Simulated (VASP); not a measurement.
# Li3Be2 (Pm-3m) in VASP: a series of runs

The runs below take Li3Be2 through single point, relaxation of cell and atoms, with PBE.

Program: VASP 6.6.1. These are calculated values, not measurements. Logs are shortened: lines on timing, memory, paths and dates and some standing lists are left out, and cuts for length are marked.

### 1 The cell of the first run

It takes space group Pm-3m (No. 221, cubic). Conventional cell: a = 4.377 Å, b = 4.377 Å, c = 4.377 Å, α = 90.00°, β = 90.00°, γ = 90.00°. Li (site symmetry 4/mmm) has 2 Be at 2.19 Å within 2.9 Å. Within 2.9 Å of Be (site symmetry m-3m) lie 6 Li at 2.19 Å. Be (site symmetry m-3m) has 12 Li at 3.09 Å and 8 Be at 3.79 Å within 4.1 Å.

The cell was generated, and may not be a known phase.

### 2 Single point, PBE

Input file INCAR:

```
ALGO = Normal ; EDIFF = 1E-6
ENCUT = 750 ; GGA = PE
GGA_COMPAT = False ; ISIF = 2
ISMEAR = 0 ; LASPH = True
LCHARG = False ; LREAL = False
LWAVE = False ; NBANDS = 14
NELM = 120 ; PREC = Accurate
SIGMA = 0.1
```

Input file KPOINTS:

```
k-points
0
Gamma
  4 4 4
```

Input file POSCAR:

```
Li3Be2
1.0
    4.3768614429      0.0000000000      0.0000000000
    0.0000000000      4.3768614429      0.0000000000
    0.0000000000      0.0000000000      4.3768614429
Li Be
3 2
Direct
    0.5000000000      0.0000000000      0.0000000000
    0.0000000000      0.5000000000      0.0000000000
    0.0000000000      0.0000000000      0.5000000000
    0.0000000000      0.0000000000      0.0000000000
    0.5000000000      0.5000000000      0.5000000000
```

Potentials or basis: VASP PAW PBE potentials, release 64 (Li_sv, Be).

The run is started by

```bash
$ cat potpaw_PBE.64/Li_sv/POTCAR potpaw_PBE.64/Be/POTCAR > POTCAR
$ mpirun -np 1 vasp_std > vasp.out
```

OUTCAR:

```text
EDIFF = 1E-6
   ENCUT = 750
   GGA = PE
   ISIF = 2
   ISMEAR = 0
   LASPH = True
   LREAL = False
   NELM = 120
   PREC = Accurate

 ion  position               nearest neighbor table
   1  0.500  0.000  0.000-   4 2.19   4 2.19
   2  0.000  0.500  0.000-   4 2.19   4 2.19
   3  0.000  0.000  0.500-   4 2.19   4 2.19
   4  0.000  0.000  0.000-   1 2.19   2 2.19   3 2.19   3 2.19   2 2.19   1 2.19
   5  0.500  0.500  0.500-

  LATTYP: Found a simple cubic cell.
 ALAT       =     4.3768614429

  Lattice vectors:

 A1 = (   4.3768614429,   0.0000000000,   0.0000000000)
 A2 = (   0.0000000000,   4.3768614429,   0.0000000000)
 A3 = (   0.0000000000,   0.0000000000,   4.3768614429)

Analysis of symmetry for initial positions (statically):
=====================================================================
 Subroutine PRICEL returns:
 Original cell was already a primitive cell.

 Routine SETGRP: Setting up the symmetry group for a
 simple cubic supercell.

 Subroutine GETGRP returns: Found 48 space group operations
 (whereof 48 operations were pure point group operations)
 out of a pool of 48 trial point group operations.

The static configuration has the point symmetry O_h .

Analysis of symmetry for dynamics (positions and initial velocities):
=====================================================================
 Subroutine PRICEL returns:
 Original cell was already a primitive cell.

 Routine SETGRP: Setting up the symmetry group for a
 simple cubic supercell.

 Subroutine GETGRP returns: Found 48 space group operations
 (whereof 48 operations were pure point group operations)
 out of a pool of 48 trial point group operations.

The dynamic configuration has the point symmetry O_h .

 Subroutine INISYM returns: Found 48 space group operations
 (whereof 48 operations are pure point group operations),
 and found     1 'primitive' translations

----------------------------------------------------------------------------------------

                                     Primitive cell

  volume of cell :      83.8472

  direct lattice vectors                    reciprocal lattice vectors
     4.376861443  0.000000000  0.000000000     0.228474219  0.000000000  0.000000000
     0.000000000  4.376861443  0.000000000     0.000000000  0.228474219  0.000000000
     0.000000000  0.000000000  4.376861443     0.000000000  0.000000000  0.228474219

  length of vectors
     4.376861443  4.376861443  4.376861443     0.228474219  0.228474219  0.228474219

  position of ions in fractional coordinates (direct lattice)
     0.500000000  0.000000000  0.000000000
     0.000000000  0.500000000  0.000000000
     0.000000000  0.000000000  0.500000000
     0.000000000  0.000000000  0.000000000
     0.500000000  0.500000000  0.500000000

  ion indices of the primitive-cell ions
   primitive index   ion index
                 1           1
                 2           2
                 3           3
                 4           4
                 5           5

----------------------------------------------------------------------------------------

 KPOINTS: k-points

Automatic generation of k-mesh.
 Grid dimensions read from file:
 generate k-points for:    4    4    4

 Generating k-lattice:

  Cartesian coordinates                     Fractional coordinates (reciprocal lattice)
     0.057118555  0.000000000  0.000000000     0.250000000  0.000000000  0.000000000
     0.000000000  0.057118555  0.000000000     0.000000000  0.250000000  0.000000000
     0.000000000  0.000000000  0.057118555     0.000000000  0.000000000  0.250000000

  Length of vectors
     0.057118555  0.057118555  0.057118555

  Shift w.r.t. Gamma in fractional coordinates (k-lattice)
     0.000000000  0.000000000  0.000000000

 Subroutine IBZKPT returns following result:
 ===========================================

 Found     10 irreducible k-points:

 Following reciprocal coordinates:
            Coordinates               Weight
  0.000000  0.000000  0.000000      1.000000
  0.250000  0.000000  0.000000      6.000000
  0.500000  0.000000  0.000000      3.000000
  0.250000  0.250000  0.000000     12.000000
  0.500000  0.250000  0.000000     12.000000
  0.500000  0.500000  0.000000      3.000000
  0.250000  0.250000  0.250000      8.000000
  0.500000  0.250000  0.250000     12.000000
  0.500000  0.500000  0.250000      6.000000
  0.500000  0.500000  0.500000      1.000000
   k-points           NKPTS =     10   k-points in BZ     NKDIM =     10   number of bands    NBANDS=     14
   number of dos      NEDOS =    301   number of ions     NIONS =      5
   total plane-waves  NPLWV =  64000
   dimension x,y,z NGX =    40 NGY =   40 NGZ =   40
   dimension x,y,z NGXF=    80 NGYF=   80 NGZF=   80
   ions per type =               3   2
   NGX,Y,Z   is equivalent  to a cutoff of  15.19, 15.19, 15.19 a.u.
   NGXF,Y,Z  is equivalent  to a cutoff of  30.39, 30.39, 30.39 a.u.
 SYSTEM =  unknown system
   PREC   = accura    normal or accurate (medium, high low for compatibility)
   ISTART =      0    job   : 0-new  1-cont  2-samecut
   ICHARG =      2    charge: 1-file 2-atom 10-const
   ISPIN  =      1    spin polarized calculation?
   LNONCOLLINEAR =      F non collinear calculations
   LSORBIT =      F    spin-orbit coupling
   LASPH  =      T    aspherical Exc in radial PAW
   ENCUT  =  750.0 eV  55.12 Ry    7.42 a.u.   9.77  9.77  9.77*2*pi/ulx,y,z
   NELM   =    120;   NELMIN=  2; NELMDL= -5     # of ELM steps
   EDIFF  = 0.1E-05   stopping-criterion for ELM
   LREAL  =      F    real-space projection
   EDIFFG = 0.1E-04   stopping-criterion for IOM
   NSW    =      0    number of steps for IOM
   IBRION =     -1    ionic relax: 0-MD 1-quasi-New 2-CG
   NFREE  =      0    steps in history (QN), initial steepest desc. (CG)
   ISIF   =      2    stress and relaxation
   ISYM   =      2    0-nonsym 1-usesym 2-fastsym
   POTIM  = 0.5000    time-step for ionic-motion
   TEBEG  =    0.0;   TEEND  =   0.0 temperature during run
   PSTRESS=    0.0 pullay stress
   NELECT =      13.0000    total number of electrons
   NUPDOWN=      -1.0000    fix difference up-down
   EMIN   =  10.00;   EMAX   =-10.00  energy-range for DOS
   EFERMI =   0.00;   METHOD = LEGACY
   ISMEAR =     0;   SIGMA  =   0.10  broadening in eV -4-tet -1-fermi 0-gaus
   EFERMI_NEDOS =   21; number of points for ismear=-14 and -15
   IALGO  =     38    algorithm
   IMIX   =      4    mixing-type and parameters
     AMIX     =   0.40;   BMIX     =  1.00
     AMIX_MAG =   1.60;   BMIX_MAG =  1.00
  volume/ion in A,a.u.               =      16.77       113.17
  Fermi-wavevector in a.u.,A,eV,Ry     =   0.879481  1.661978 10.523928  0.773487
  Thomas-Fermi vector in A             =   1.999711
   LORBIT       =      0    0 simple, 1 ext, 2 COOP (PROOUT), +10 PAW based schemes
   GGA     = PE    functional components
   LHFCALC =     F    Hartree Fock is set to
   AEXX    =    0.0000 exact exchange contribution
   IVDW    =     0    specifies the selected vdW correction
   LEPSILON=     F    determine dielectric tensor
   LRPA    =     F    only Hartree local field effects (RPA)
 non-spin polarized calculation
 Gauss-broadening in eV      SIGMA  =   0.10
  energy-cutoff  :      750.00
  volume of cell :       83.85
 maximum number of plane-waves:      3948
 NGX is ok and might be reduce to    40

 number of electron      12.9999998 magnetization

 Free energy of the ion-electron system (eV)
  ---------------------------------------------------
  ext. energy  EPLUGINS =         0.00000000
  ---------------------------------------------------
  free energy    TOTEN  =        -9.11115322 eV

  energy without entropy =       -9.10060146  energy(sigma->0) =       -9.10587734

 E-fermi :   1.1416     XC(G=0):  -7.7854

 val. band max:        1.0990287733   @ k =   0.5000   0.2500   0.0000
 cond. band min:       1.2817472305   @ k =   0.0000   0.0000   0.0000
 fundamental gap:      0.1827184572
 Fermi energy:         1.1416279739

 k-point     1 :       0.0000    0.0000    0.0000
  band No.  band energies     occupation
      1     -44.6448      2.00000
      2     -44.6267      2.00000
      3     -44.6267      2.00000
      4      -4.0860      2.00000
      5       0.5611      2.00000
      6       0.5611      2.00000
      7       0.5611      2.00000
      8       1.2817      0.04753
      9       5.0641      0.00000
     10       5.0641      0.00000
     11       5.0641      0.00000
     12       5.8932      0.00000
     13       5.8932      0.00000
     14       9.7084      0.00000

 k-point     2 :       0.2500    0.0000    0.0000
  band No.  band energies     occupation
      1     -44.6425      2.00000
      2     -44.6290      2.00000
      3     -44.6266      2.00000
      4      -3.7349      2.00000
      5      -1.0483      2.00000
      6       0.9351      1.99650
      7       0.9351      1.99650
      8       2.4243      0.00000
      9       4.2737      0.00000
     10       4.2925      0.00000
     11       4.2925      0.00000
     12       5.8363      0.00000
     13       7.7825      0.00000
     14       8.6278      0.00000

 k-point     3 :       0.5000    0.0000    0.0000
  band No.  band energies     occupation
      1     -44.6387      2.00000
      2     -44.6328      2.00000
      3     -44.6266      2.00000
      4      -2.7803      2.00000
      5      -2.6016      2.00000
      6       1.5744      0.00000
      7       1.5744      0.00000
      8       3.0548      0.00000
      9       3.2170      0.00000
     10       3.2170      0.00000
     11       3.7316      0.00000
     12       5.7790      0.00000
     13       9.3431      0.00000
     14       9.3432      0.00000

 k-point     4 :       0.2500    0.2500    0.0000
  band No.  band energies     occupation
      1     -44.6404      2.00000
      2     -44.6297      2.00000
      3     -44.6280      2.00000
      4      -3.3906      2.00000
      5      -1.0940      2.00000
      6      -0.0667      2.00000
      7       1.2825      0.04641
      8       2.4467      0.00000
      9       3.4813      0.00000
     10       4.1594      0.00000
     11       4.8258      0.00000
     12       6.8855      0.00000
     13       7.2661      0.00000
     14       8.4466      0.00000

 k-point     5 :       0.5000    0.2500    0.0000
  band No.  band energies     occupation
      1     -44.6369      2.00000
      2     -44.6328      2.00000
      3     -44.6284      2.00000
      4      -2.5361      2.00000
      5      -2.2054      2.00000
      6       0.3437      2.00000
      7       1.0990      1.45312
      8       1.8318      0.00000
      9       3.5954      0.00000
     10       4.3176      0.00000
     11       4.5621      0.00000
     12       7.1564      0.00000
     13       7.4782      0.00000
     14       7.7182      0.00000

 k-point     6 :       0.5000    0.5000    0.0000
  band No.  band energies     occupation
      1     -44.6328      2.00000
      2     -44.6328      2.00000
      3     -44.6326      2.00000
      4      -2.1512      2.00000
      5      -1.3069      2.00000
      6      -0.5662      2.00000
      7      -0.5662      2.00000
      8       2.1608      0.00000
      9       4.2216      0.00000
     10       5.1587      0.00000
     11       5.1587      0.00000
     12       6.3071      0.00000
     13       6.3071      0.00000
     14       6.3952      0.00000

 k-point     7 :       0.2500    0.2500    0.2500
  band No.  band energies     occupation
      1     -44.6387      2.00000
      2     -44.6297      2.00000
      3     -44.6297      2.00000
      4      -3.0608      2.00000
      5      -1.1041      2.00000
      6       0.3357      2.00000
      7       0.3357      2.00000
      8       2.2869      0.00000
      9       3.3509      0.00000
     10       3.3509      0.00000
     11       4.5969      0.00000
     12       7.6086      0.00000
     13       8.0594      0.00000
     14       8.0594      0.00000

 k-point     8 :       0.5000    0.2500    0.2500
  band No.  band energies     occupation
      1     -44.6357      2.00000
      2     -44.6328      2.00000
      3     -44.6297      2.00000
      4      -2.3429      2.00000
      5      -1.8080      2.00000
      6       0.2068      2.00000
      7       1.4626      0.00001
      8       1.5120      0.00000
      9       1.5780      0.00000
     10       3.9110      0.00000
     11       4.5427      0.00000
     12       7.2684      0.00000
     13       7.6022      0.00000
     14       8.6866      0.00000

 k-point     9 :       0.5000    0.5000    0.2500
  band No.  band energies     occupation
      1     -44.6327      2.00000
      2     -44.6327      2.00000
      3     -44.6327      2.00000
      4      -2.0796      2.00000
      5      -0.8963      2.00000
      6      -0.1929      2.00000
      7      -0.1929      2.00000
      8       1.8532      0.00000
      9       2.3514      0.00000
     10       3.0946      0.00000
     11       3.0946      0.00000
     12       8.5040      0.00000
     13       8.5040      0.00000
     14       8.5528      0.00000

 k-point    10 :       0.5000    0.5000    0.5000
  band No.  band energies     occupation
      1     -44.6327      2.00000
      2     -44.6327      2.00000
      3     -44.6327      2.00000
      4      -2.0017      2.00000
      5       0.1277      2.00000
      6       0.5823      2.00000
      7       0.5823      2.00000
      8       0.5823      2.00000
      9       1.5701      0.00000
     10       1.5701      0.00000
     11       1.5701      0.00000
     12      10.1133      0.00000
     13      10.1133      0.00000
     14      10.1133      0.00000

------------------------ aborting loop because EDIFF is reached ----------------------------------------

  FORCE on cell =-STRESS in cart. coord.  units (eV):
  Direction    XX          YY          ZZ          XY          YZ          ZX
  --------------------------------------------------------------------------------------
  -------------------------------------------------------------------------------------
  Total       -0.1226078     -0.1226078     -0.1226078      0.0000000      0.0000000     -0.0000000
  in kB       -2.3428272     -2.3428272     -2.3428272      0.0000000      0.0000000     -0.0000000
  external PRESSURE =      -2.3428272 kB  Pullay stress =       0.0000000 kB

 VOLUME and BASIS-vectors are now :
 -----------------------------------------------------------------------------
  energy-cutoff  :      750.00
  volume of cell :       83.85
      direct lattice vectors                 reciprocal lattice vectors
     4.376861443  0.000000000  0.000000000     0.228474219  0.000000000  0.000000000
     0.000000000  4.376861443  0.000000000     0.000000000  0.228474219  0.000000000
     0.000000000  0.000000000  4.376861443     0.000000000  0.000000000  0.228474219

 POSITION                                       TOTAL-FORCE (eV/Angst)
 -----------------------------------------------------------------------------------
      2.18843      0.00000      0.00000         0.000000      0.000000      0.000000
      0.00000      2.18843      0.00000         0.000000      0.000000      0.000000
      0.00000      0.00000      2.18843         0.000000      0.000000      0.000000
      0.00000      0.00000      0.00000         0.000000      0.000000      0.000000
      2.18843      2.18843      2.18843         0.000000      0.000000      0.000000
 -----------------------------------------------------------------------------------
    total drift:                                0.000000      0.000000     -0.000000

  FREE ENERGIE OF THE ION-ELECTRON SYSTEM (eV)
  ---------------------------------------------------
  free  energy   TOTEN  =        -9.1111532187 eV

  energy  without entropy=       -9.1006014561  energy(sigma->0) =       -9.10587734
```

Wall time 12 s (1 thread of Intel Xeon (Emerald Rapids), shared host); peak memory 0.23 GiB.

Results:

| Quantity | Value |
| --- | --- |
| Free energy | -9.1112 eV |
| Pressure | -0.2 GPa |
| Band gap on the k mesh | zero (an odd number of electrons rules out a gap without spin polarisation) |

Levels at points of the mesh, in eV from the Fermi level:
```csv
k point,band 3,band 4,band 5,band 6,band 7,band 8,band 9,band 10,band 11,band 12
"(0.00, 0.00, 0.00)",-45.77,-5.23,-0.58,-0.58,-0.58,0.14,3.92,3.92,3.92,4.75
"(0.50, 0.00, 0.00)",-45.77,-3.92,-3.74,0.43,0.43,1.91,2.08,2.08,2.59,4.64
"(0.50, 0.50, 0.00)",-45.77,-3.29,-2.45,-1.71,-1.71,1.02,3.08,4.02,4.02,5.17
"(0.50, 0.50, 0.50)",-45.77,-3.14,-1.01,-0.56,-0.56,-0.56,0.43,0.43,0.43,8.97
```

### 3 Relaxation of cell and atoms, PBE

Input file INCAR:

```
SYSTEM = Li3Be2
PREC = Accurate
ENCUT = 750
EDIFF = 1E-7
ISMEAR = 0
SIGMA = 0.1
LREAL = .FALSE.
LASPH = .TRUE.
NELM = 120
ALGO = Normal
ISIF = 3
LWAVE = .FALSE.
LCHARG = .FALSE.
GGA = PE
IBRION = 2
NSW = 100
EDIFFG = -0.01
GGA_COMPAT = .FALSE.
NELMIN = 4
```

Input file KPOINTS:

```
Automatic mesh
0
G
  8 8 8
  0 0 0
```

POSCAR is that of step 2.

Potentials or basis: VASP PAW PBE potentials, release 64 (Li_sv, Be).

The run is started by

```bash
$ cat potpaw_PBE.64/Li_sv/POTCAR potpaw_PBE.64/Be/POTCAR > POTCAR
$ mpirun -np 1 vasp_std > vasp.out
```

Wall time 89 s (1 thread of Intel Xeon (Emerald Rapids), shared host); peak memory 0.26 GiB.

It converged, with:

```
Free energy                           : -9.1264 eV
Relaxed volume                        : 16.54 Å³/atom
Relaxed cell                          : a = 4.357 Å, b = 4.357 Å, c = 4.357 Å, α = 90.00°, β = 90.00°, γ = 90.00°
Space group after relaxing (to 0.1 Å) : Pm-3m (No. 221)
Energy gained by relaxing             : 0.1 meV/atom
Ionic steps                           : 3
Pressure after relaxing               : 0.0 GPa
Band gap on the k mesh                : zero (an odd number of electrons rules out a gap without spin polarisation)
```

Step by step:
| step | energy change (eV) | largest force (eV/Å) | pressure (GPa) | volume (Å³) |
| --- | --- | --- | --- | --- |
| 1 | 0.0000 | 0.0000 | -0.23 | 83.85 |
| 2 | -0.0004 | 0.0000 | -0.16 | 83.56 |
| 3 | -0.0007 | 0.0000 | 0.05 | 82.71 |

Final structure:
```
Li Be
1.0
     4.35702    0.00000    0.00000
     0.00000    4.35702    0.00000
     0.00000    0.00000    4.35702
Li Be
3 2
Direct
  0.50000 0.00000 0.00000
  0.00000 0.50000 0.00000
  0.00000 0.00000 0.50000
  0.00000 0.00000 0.00000
  0.50000 0.50000 0.50000
```

Levels at points of the mesh, in eV from the Fermi level:
```tsv
k point	band 4	band 5	band 6	band 7	band 8	band 9	band 10
(0.00, 0.00, 0.00)	-5.09	-0.42	-0.42	-0.42	0.36	4.13	4.13
(0.50, 0.00, 0.00)	-3.77	-3.60	0.60	0.60	2.11	2.26	2.26
(0.50, 0.50, 0.00)	-3.13	-2.29	-1.55	-1.55	1.20	3.28	4.23
(0.50, 0.50, 0.50)	-2.98	-0.82	-0.41	-0.41	-0.41	0.61	0.61
```

The gap in the log of VASP goes by the Fermi energy; the results here count the filled bands.